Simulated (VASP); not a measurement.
# BRu4 (Cmmm) in VASP: single point with PBE

Aim: the single point of BRu4 with PBE.

Program: VASP 6.6.1. These are calculated values, not measurements. Logs are shortened: lines on timing, memory, paths and dates and some standing lists are left out, and cuts for length are marked.

## (1) The cell of the first run

Symmetry: Cmmm, No. 65, orthorhombic system. The conventional cell has a = 5.674 Å, b = 7.903 Å, c = 2.814 Å, α = 90.00°, β = 90.00°, γ = 90.00°. B (site symmetry mmm) has 6 Ru at 2.08 to 2.10 Å within 2.7 Å. Within 2.7 Å of Ru (site symmetry m2m) lie 1 B at 2.08 Å and 4 Ru at 2.67 Å. Ru (site symmetry 2mm) has 2 B at 2.10 Å and 12 Ru at 2.57 to 3.11 Å within 3.2 Å.

The cell was generated, and may not be a known phase.

## (2) Single point, PBE

INCAR

```
SYSTEM = BRu4
PREC = Accurate
ENCUT = 500
EDIFF = 1E-6
ISMEAR = 0
SIGMA = 0.1
LREAL = .False.
LASPH = .True.
NELM = 120
ALGO = Normal
ISIF = 2
LWAVE = .False.
LCHARG = .False.
GGA = PE
NBANDS = 38
GGA_COMPAT = .False.
```

KPOINTS

```
Automatic mesh
0
Gamma
  4 4 6
  0 0 0
```

POSCAR

```
BRu4
1.0
    2.8369910567     -3.9514554589      0.0000000000
    2.8369910567      3.9514554589      0.0000000000
    0.0000000000      0.0000000000      2.8135158427
B Ru
1 4
Direct
    0.5000000000      0.5000000000      0.5000000000
    0.7626544530      0.2373455470      0.5000000000
    0.2260895550      0.2260895550      0.0000000000
    0.7739104450      0.7739104450      0.0000000000
    0.2373455470      0.7626544530      0.5000000000
```

Potentials or basis: VASP PAW PBE potentials, release 64 (B, Ru_pv).

Launch:

```
$ cat potpaw_PBE.64/B/POTCAR potpaw_PBE.64/Ru_pv/POTCAR > POTCAR
$ mpirun -np 1 vasp_std > vasp.out
```

OUTCAR:

```text
SYSTEM = BRu4
   PREC = Accurate
   ENCUT = 500
   EDIFF = 1E-6
   ISMEAR = 0
   LREAL = .False.
   LASPH = .True.
   NELM = 120
   ISIF = 2
   GGA = PE

 ion  position               nearest neighbor table
   1  0.500  0.500  0.500-   2 2.08   5 2.08   4 2.10   3 2.10   3 2.10   4 2.10
   2  0.763  0.237  0.500-   1 2.08   3 2.67   4 2.67   3 2.67   4 2.67   5 2.84   5 2.84   4 2.95
                             3 2.95   4 2.95   3 2.95
   3  0.226  0.226  0.000-   1 2.10   1 2.10   4 2.57   5 2.67   2 2.67   2 2.67   5 2.67   5 2.95
                             2 2.95   2 2.95   5 2.95   4 3.11
   4  0.774  0.774  0.000-   1 2.10   1 2.10   3 2.57   5 2.67   2 2.67   2 2.67   5 2.67   2 2.95
                             2 2.95   5 2.95   5 2.95   3 3.11
   5  0.237  0.763  0.500-   1 2.08   3 2.67   4 2.67   3 2.67   4 2.67   2 2.84   2 2.84   4 2.95
                             4 2.95   3 2.95   3 2.95

  LATTYP: Found a base centered orthorhombic cell.
 ALAT       =     5.6739821134
 B/A-ratio  =     1.3928332448
 C/A-ratio  =     0.4958626563

  Lattice vectors:

 A1 = (   2.8369910567,  -3.9514554589,   0.0000000000)
 A2 = (   2.8369910567,   3.9514554589,   0.0000000000)
 A3 = (   0.0000000000,   0.0000000000,   2.8135158427)

Analysis of symmetry for initial positions (statically):
=====================================================================
 Subroutine PRICEL returns:
 Original cell was already a primitive cell.

 Routine SETGRP: Setting up the symmetry group for a
 base centered orthorhombic supercell.

 Subroutine GETGRP returns: Found  8 space group operations
 (whereof  8 operations were pure point group operations)
 out of a pool of  8 trial point group operations.

The static configuration has the point symmetry D_2h.

Analysis of symmetry for dynamics (positions and initial velocities):
=====================================================================
 Subroutine PRICEL returns:
 Original cell was already a primitive cell.

 Routine SETGRP: Setting up the symmetry group for a
 base centered orthorhombic supercell.

 Subroutine GETGRP returns: Found  8 space group operations
 (whereof  8 operations were pure point group operations)
 out of a pool of  8 trial point group operations.

The dynamic configuration has the point symmetry D_2h.

 Subroutine INISYM returns: Found  8 space group operations
 (whereof  8 operations are pure point group operations),
 and found     1 'primitive' translations

----------------------------------------------------------------------------------------

                                     Primitive cell

  volume of cell :      63.0804

  direct lattice vectors                    reciprocal lattice vectors
     2.836991057 -3.951455459  0.000000000     0.176243065 -0.126535654  0.000000000
     2.836991057  3.951455459  0.000000000     0.176243065  0.126535654  0.000000000
     0.000000000  0.000000000  2.813515843     0.000000000  0.000000000  0.355427179

  length of vectors
     4.864413479  4.864413479  2.813515843     0.216962876  0.216962876  0.355427179

  position of ions in fractional coordinates (direct lattice)
     0.500000000  0.500000000  0.500000000
     0.762654453  0.237345547  0.500000000
     0.226089555  0.226089555  0.000000000
     0.773910445  0.773910445  0.000000000
     0.237345547  0.762654453  0.500000000

  ion indices of the primitive-cell ions
   primitive index   ion index
                 1           1
                 2           2
                 3           3
                 4           4
                 5           5

----------------------------------------------------------------------------------------

 KPOINTS: Automatic mesh

Automatic generation of k-mesh.
 Grid dimensions read from file:
 generate k-points for:    4    4    6

 Generating k-lattice:

  Cartesian coordinates                     Fractional coordinates (reciprocal lattice)
     0.044060766 -0.031633913  0.000000000     0.250000000  0.000000000  0.000000000
     0.044060766  0.031633913  0.000000000     0.000000000  0.250000000  0.000000000
     0.000000000  0.000000000  0.059237863     0.000000000  0.000000000  0.166666667

  Length of vectors
     0.054240719  0.054240719  0.059237863

  Shift w.r.t. Gamma in fractional coordinates (k-lattice)
     0.000000000  0.000000000  0.000000000

 Subroutine IBZKPT returns following result:
 ===========================================

 Found     28 irreducible k-points:

 Following reciprocal coordinates:
            Coordinates               Weight
  0.000000  0.000000  0.000000      1.000000
  0.250000  0.000000  0.000000      4.000000
  0.500000  0.000000  0.000000      2.000000
  0.250000  0.250000  0.000000      2.000000
  0.500000  0.250000  0.000000      4.000000
 -0.250000  0.250000  0.000000      2.000000
[... 16 lines left out ...]
  0.250000  0.000000  0.500000      4.000000
  0.500000  0.000000  0.500000      2.000000
 [... further k-points ...]
   k-points           NKPTS =     28   k-points in BZ     NKDIM =     28   number of bands    NBANDS=     38
   number of dos      NEDOS =    301   number of ions     NIONS =      5
   total plane-waves  NPLWV =  31104
   dimension x,y,z NGX =    36 NGY =   36 NGZ =   24
   dimension x,y,z NGXF=    72 NGYF=   72 NGZF=   48
   ions per type =               1   4
   NGX,Y,Z   is equivalent  to a cutoff of  12.30, 12.30, 14.18 a.u.
   NGXF,Y,Z  is equivalent  to a cutoff of  24.61, 24.61, 28.36 a.u.
 SYSTEM =  BRu4
   PREC   = accura    normal or accurate (medium, high low for compatibility)
   ISTART =      0    job   : 0-new  1-cont  2-samecut
   ICHARG =      2    charge: 1-file 2-atom 10-const
   ISPIN  =      1    spin polarized calculation?
   LNONCOLLINEAR =      F non collinear calculations
   LSORBIT =      F    spin-orbit coupling
   LASPH  =      T    aspherical Exc in radial PAW
   ENCUT  =  500.0 eV  36.75 Ry    6.06 a.u.   8.87  8.87  5.13*2*pi/ulx,y,z
   NELM   =    120;   NELMIN=  2; NELMDL= -5     # of ELM steps
   EDIFF  = 0.1E-05   stopping-criterion for ELM
   LREAL  =      F    real-space projection
[... 7 lines left out ...]
   TEBEG  =    0.0;   TEEND  =   0.0 temperature during run
   PSTRESS=    0.0 pullay stress
   NELECT =      59.0000    total number of electrons
   NUPDOWN=      -1.0000    fix difference up-down
   EMIN   =  10.00;   EMAX   =-10.00  energy-range for DOS
   EFERMI =   0.00;   METHOD = LEGACY
   ISMEAR =     0;   SIGMA  =   0.10  broadening in eV -4-tet -1-fermi 0-gaus
   EFERMI_NEDOS =   21; number of points for ismear=-14 and -15
   IALGO  =     38    algorithm
   IMIX   =      4    mixing-type and parameters
     AMIX     =   0.40;   BMIX     =  1.00
     AMIX_MAG =   1.60;   BMIX_MAG =  1.00
  volume/ion in A,a.u.               =      12.62        85.14
  Fermi-wavevector in a.u.,A,eV,Ry     =   1.601010  3.025470 34.874900  2.563233
  Thomas-Fermi vector in A             =   2.698056
   LORBIT       =      0    0 simple, 1 ext, 2 COOP (PROOUT), +10 PAW based schemes
   GGA     = PE    functional components
   LHFCALC =     F    Hartree Fock is set to
   AEXX    =    0.0000 exact exchange contribution
   IVDW    =     0    specifies the selected vdW correction
   LEPSILON=     F    determine dielectric tensor
   LRPA    =     F    only Hartree local field effects (RPA)
 non-spin polarized calculation
 Gauss-broadening in eV      SIGMA  =   0.10
  energy-cutoff  :      500.00
  volume of cell :       63.08
 maximum number of plane-waves:      1622
   NGX = 17   NGY = 17   NGZ = 11

 number of electron      59.0000003 magnetization

 Free energy of the ion-electron system (eV)
  ---------------------------------------------------
  ext. energy  EPLUGINS =         0.00000000
  ---------------------------------------------------
  free energy    TOTEN  =       -43.45824579 eV

  energy without entropy =      -43.43813983  energy(sigma->0) =      -43.44819281

 E-fermi :  11.6271     XC(G=0): -13.6711

 val. band max:       11.6201544499   @ k =   0.5000   0.2500   0.1667
 cond. band min:      11.6329663518   @ k =   0.5000   0.2500   0.0000
 fundamental gap:      0.0128119019
 Fermi energy:        11.6270790268

 k-point     1 :       0.0000    0.0000    0.0000
  band No.  band energies     occupation
      1     -31.9375      2.00000
      2     -31.6796      2.00000
      3     -31.5976      2.00000
      4     -31.3497      2.00000
      5     -31.3461      2.00000
      6     -31.2346      2.00000
[... 30 lines left out ...]
     37      15.1648      0.00000
     38      17.2432      0.00000

 k-point     2 :       0.2500    0.0000    0.0000
  band No.  band energies     occupation
      1     -31.8831      2.00000
      2     -31.6408      2.00000
      3     -31.5410      2.00000
      4     -31.3720      2.00000
      5     -31.3351      2.00000
      6     -31.2397      2.00000
[... 30 lines left out ...]
     37      15.5353      0.00000
     38      18.2313      0.00000

 k-point     3 :       0.5000    0.0000    0.0000
  band No.  band energies     occupation
      1     -31.8164      2.00000
      2     -31.6075      2.00000
      3     -31.4594      2.00000
      4     -31.3756      2.00000
      5     -31.3166      2.00000
      6     -31.2487      2.00000
[... 30 lines left out ...]
     37      15.4870      0.00000
     38      19.1417      0.00000

 k-point     4 :       0.2500    0.2500    0.0000
  band No.  band energies     occupation
      1     -31.8125      2.00000
      2     -31.5881      2.00000
      3     -31.4697      2.00000
      4     -31.4401      2.00000
      5     -31.3186      2.00000
      6     -31.2456      2.00000
[... 30 lines left out ...]
     37      17.1291      0.00000
     38      19.1284      0.00000
[... 703 lines left out ...]
      4     -31.4647      2.00000
      5     -31.3376      2.00000
      6     -31.2985      2.00000
[... 30 lines left out ...]
     37      17.3313      0.00000
     38      19.9348      0.00000

 k-point    23 :       0.2500    0.0000    0.5000
  band No.  band energies     occupation
      1     -31.7520      2.00000
      2     -31.7344      2.00000
      3     -31.6448      2.00000
      4     -31.5186      2.00000
      5     -31.3475      2.00000
      6     -31.2808      2.00000
[... 30 lines left out ...]
     37      16.6885      0.00000
     38      18.8638      0.00000

 k-point    24 :       0.5000    0.0000    0.5000
  band No.  band energies     occupation
      1     -31.7631      2.00000
      2     -31.7349      2.00000
      3     -31.6730      2.00000
      4     -31.5587      2.00000
      5     -31.3392      2.00000
      6     -31.3321      2.00000
[... 30 lines left out ...]
     37      16.3993      0.00000
     38      17.7195      0.00000

 [... further k-points ...]

------------------------ aborting loop because EDIFF is reached ----------------------------------------

  FORCE on cell =-STRESS in cart. coord.  units (eV):
  Direction    XX          YY          ZZ          XY          YZ          ZX
  --------------------------------------------------------------------------------------
  -------------------------------------------------------------------------------------
  Total       -0.2795925      0.2762660      0.0064199     -0.0000000      0.0000000      0.0000000
  in kB       -7.1013634      7.0168736      0.1630589     -0.0000000      0.0000000      0.0000000
  external PRESSURE =       0.0261897 kB  Pullay stress =       0.0000000 kB

 VOLUME and BASIS-vectors are now :
 -----------------------------------------------------------------------------
  energy-cutoff  :      500.00
  volume of cell :       63.08
      direct lattice vectors                 reciprocal lattice vectors
     2.836991057 -3.951455459  0.000000000     0.176243065 -0.126535654  0.000000000
     2.836991057  3.951455459  0.000000000     0.176243065  0.126535654  0.000000000
     0.000000000  0.000000000  2.813515843     0.000000000  0.000000000  0.355427179

 POSITION                                       TOTAL-FORCE (eV/Angst)
 -----------------------------------------------------------------------------------
      2.83699      0.00000      1.40676         0.000000      0.000000      0.000000
      2.83699     -2.07573      1.40676         0.000000      0.005563     -0.000000
      1.28283      0.00000      0.00000         0.014555      0.000000      0.000000
      4.39115      0.00000      0.00000        -0.014555      0.000000     -0.000000
      2.83699      2.07573      1.40676         0.000000     -0.005563      0.000000
 -----------------------------------------------------------------------------------
    total drift:                                0.000000      0.000000      0.000000

  FREE ENERGIE OF THE ION-ELECTRON SYSTEM (eV)
  ---------------------------------------------------
  free  energy   TOTEN  =       -43.4582457857 eV

  energy  without entropy=      -43.4381398307  energy(sigma->0) =      -43.44819281
```

It took 35 s on 1 thread of Intel Xeon 8481C, shared host; peak memory 0.2 GiB.

What came out:

* Free energy: -43.4582 eV
* Pressure: 0.0 GPa
* Largest force: 0.015 eV/Å
* Band gap on the k mesh: zero (an odd number of electrons rules out a gap without spin polarisation)

Forces in eV/Å, atoms in the order of the input:
```
B    0.000  0.000  0.000
Ru   0.000  0.006  0.000
Ru   0.015  0.000  0.000
Ru  -0.015  0.000  0.000
Ru   0.000 -0.006  0.000
```

Caveat: the k points lie up to 0.37 Å⁻¹ apart, too coarse for converged energies and pressures of a metal.
